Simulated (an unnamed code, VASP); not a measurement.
## Two plane-wave programs on CuO

INCAR

```
ALGO = Normal ; EDIFF = 1E-7
EDIFFG = -0.01 ; ENCUT = 600
GGA = PS ; IBRION = 2
ISIF = 3 ; ISMEAR = -1
LASPH = True ; LCHARG = False
LREAL = False ; LWAVE = False
NELM = 80 ; NSW = 60
PREC = Accurate ; SIGMA = 0.05
```

KPOINTS

```
k-points
0
Gamma
  10 10 5
```

POSCAR

```
CuO
1.0
    2.3418500000     -1.7113000000      0.0000000000
    2.3418500000      1.7113000000      0.0000000000
   -0.8500274268      0.0000000000      5.0578693947
Cu O
2 2
Direct
    0.5000000000      0.0000000000      0.5000000000
    0.0000000000      0.5000000000      0.0000000000
    0.4184000000      0.5816000000      0.7500000000
    0.5816000000      0.4184000000      0.2500000000
```

Contents of input.yaml:

```yaml
crystal:
  lattice:
    - [2.34185, -1.7113, 0.0]
    - [2.34185, 1.7113, 0.0]
    - [-0.8500274268, 0.0, 5.0578693947]
  atoms:
    - { symbol: Cu, position: [0.5, 0.0, 0.5] }
    - { symbol: Cu, position: [0.0, 0.5, 0.0] }
    - { symbol: O, position: [0.4184, 0.5816, 0.75] }
    - { symbol: O, position: [0.5816, 0.4184, 0.25] }
hamiltonian:
  xc: pbesol
  pseudopotentials: { kind: paw }
kpoints:
  mp_grid: { grid: [10, 10, 5] }
scf:
  occupations: { method: fermi_dirac, width: 0.05 }
output:
  forces: true
  stress: true
  eigenvalues: true
  write_density: true
  write_potential: true
  elf: true
  volumetric_format: npy
relax:
  f_tol: 0.01
  max_steps: 40
  cell: { stress_tol: 0.05 }
```

Alike in both runs: task relaxation of cell and atoms; functional PBEsol; k mesh 10 × 10 × 5; occupations fermi-dirac, width 0.05 eV; no spin polarisation.

```csv
,VASP,unnamed code
version,VASP 6.6.1,unnamed code
potentials or method,"VASP PAW PBE potentials, release 64 (Cu, O)",unnamed-code PAW
plane-wave cutoff (eV),600,420
valence electrons in the cell,34,50
```

VASP gave:

```
gap on the k mesh at the Fermi level, each at its own relaxed structure (eV)  : none
relaxed volume (Å³/atom)                                                      : 10.68
relaxed length of the cell vector where the two differ most in proportion (Å) : 5.100
```

Estimate the unnamed code's values.

gap on the k mesh at the Fermi level, each at its own relaxed structure (eV): none; relaxed volume (Å³/atom): 10.67; relaxed length of the cell vector where the two differ most in proportion (Å): 5.090.

VASP's potentials were made for PBE, not for PBEsol. A gap of «none» marks a metal or a gap that the smearing closes. VASP's potentials hold 34 valence electrons a cell and the unnamed code's 50, so a difference there can come from the potentials and not from the codes.

Noted on the unnamed code's run: the plane-wave basis is chosen anew once the cell has moved, so the energies of steps on either side of that aren't comparable.

How long it took:

|  | VASP | unnamed code |
| --- | --- | --- |
| wall time | not given | 126 s |
| run on | 1 core | 2 threads |
| processor | Intel Xeon Platinum 8375C (Ice Lake) | Arm Neoverse V2 |
| launch command | `mpirun -np 1 vasp_std > vasp.out` | `dft run input.yaml --threads 2 --pin off --max-ram 5632MiB --backend cpu --events-out ev --progress --plain --runs-dir out` |

Each time is that of a single run on a host shared with other jobs, which can slow it. The unnamed code's time covers its whole relaxation, of 22 steps. The unnamed code was a development build.
